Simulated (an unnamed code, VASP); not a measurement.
Li2ZnO2 in VASP and in the unnamed code

INCAR

```
SYSTEM = Li2ZnO2
ALGO = Normal
EDIFF = 1E-6
EDIFFG = -0.025
ENCUT = 600
GGA = PE
IBRION = 2
ISIF = 3
ISMEAR = 0
LASPH = .TRUE.
LCHARG = .FALSE.
LREAL = .FALSE.
LWAVE = .FALSE.
NELM = 80
NSW = 80
PREC = Accurate
SIGMA = 0.1
```

File KPOINTS:

```
k-points
0
G
  4 4 4
  0 0 0
```

The input POSCAR:

```
Li2ZnO2
1.0
   -3.0951566229      0.0247274396     -0.0405065098
   -0.0663794259      0.0570582895     -5.2384116626
    0.0428291818     -5.4169022214      0.0603074142
Li Zn O
4 2 4
Direct
    0.5483109339      0.3391685059      0.8340125540
    0.9768661367      0.3268751874      0.3069588710
    0.9340529980      0.6261069961      0.6665728290
    0.4763849280      0.6005432271      0.2000766002
    0.9770420643      0.0269934988      0.9940670992
    0.4656231005      0.0314683163      0.4719031120
    0.5470289191      0.7976364631      0.8395977150
    1.0084183351      0.7765485339      0.3348351902
    0.9959019133      0.2292261267      0.6605201508
    0.5703706711      0.2454331446      0.1914558788
```

Input for the unnamed code:

```yaml
crystal:
  lattice:
    - [-3.0951566229, 0.0247274396, -0.0405065098]
    - [-0.0663794259, 0.0570582895, -5.2384116626]
    - [0.0428291818, -5.4169022214, 0.0603074142]
  atoms:
    - { symbol: Li, position: [0.5483109339, 0.3391685059, 0.834012554] }
    - { symbol: Li, position: [0.9768661367, 0.3268751874, 0.306958871] }
    - { symbol: Li, position: [0.934052998, 0.6261069961, 0.666572829] }
    - { symbol: Li, position: [0.476384928, 0.6005432271, 0.2000766002] }
    - { symbol: Zn, position: [0.9770420643, 0.0269934988, 0.9940670992] }
    - { symbol: Zn, position: [0.4656231005, 0.0314683163, 0.471903112] }
    - { symbol: O, position: [0.5470289191, 0.7976364631, 0.839597715] }
    - { symbol: O, position: [1.0084183351, 0.7765485339, 0.3348351902] }
    - { symbol: O, position: [0.9959019133, 0.2292261267, 0.6605201508] }
    - { symbol: O, position: [0.5703706711, 0.2454331446, 0.1914558788] }
basis:
  ecutwfc: 420
kpoints:
  mp_grid: { grid: [4, 4, 4] }
hamiltonian:
  xc: pbe
scf:
  occupations: { method: gaussian, width: 0.1 }
  lower_state_search: "off"
output:
  forces: true
  stress: true
  eigenvalues: true
relax:
  adjacent_minimum: "off"
  f_tol: 0.025
  max_steps: 60
  cell: { stress_tol: 0.25 }
```

Change from the starting cell: cell x2, atoms moved at random (sigma 0.15 Å) and cell strained at random (1.5 %), then relaxed without symmetry.

Alike in both runs: task relaxation of cell and atoms; functional PBE; k mesh 4 × 4 × 4; occupations gaussian, width 0.1 eV; no spin polarisation.

|  | VASP | unnamed code |
| --- | --- | --- |
| version | VASP 6.6.1 | unnamed code |
| potentials or method | VASP PAW PBE potentials, release 64 (Li_sv, Zn, O), cutoff 600 eV | scalar-relativistic, plane waves, PAW |
| valence electrons in the cell | 60 | 60 |

```csv
,VASP,unnamed code,unnamed code less VASP
"gap on the k mesh at the Fermi level, each at its own relaxed structure (eV)",2.88,2.93,+0.053
relaxed volume (Å³/atom),8.97,8.95,-0.017
relaxed cell length with the largest relative difference (Å),3.165,3.160,-0.0054
```

The k mesh is coarse, so the values compare programs but aren't converged. Noted on VASP's run: the cutoff is short for stress, so the pressure is rough.

Cost of the runs:

|  | VASP | unnamed code |
| --- | --- | --- |
| wall time | not given | 45 s |
| run on | 1 core | 1 thread |
| processor | Intel Xeon 6975P-C (Granite Rapids) | Intel Xeon 6975P-C (Granite Rapids) |
| launch command | `mpirun -np 1 vasp_std > vasp.out` | `dft run input.yaml --threads 1 --pin off --max-ram 2560MiB --backend cpu --events-out ev --progress --plain --runs-dir out` |

Each run was timed once on a shared host, so it is rough. The unnamed code's time covers its whole relaxation, of 8 steps. The unnamed code was a development build. These times show the scale of the cost.
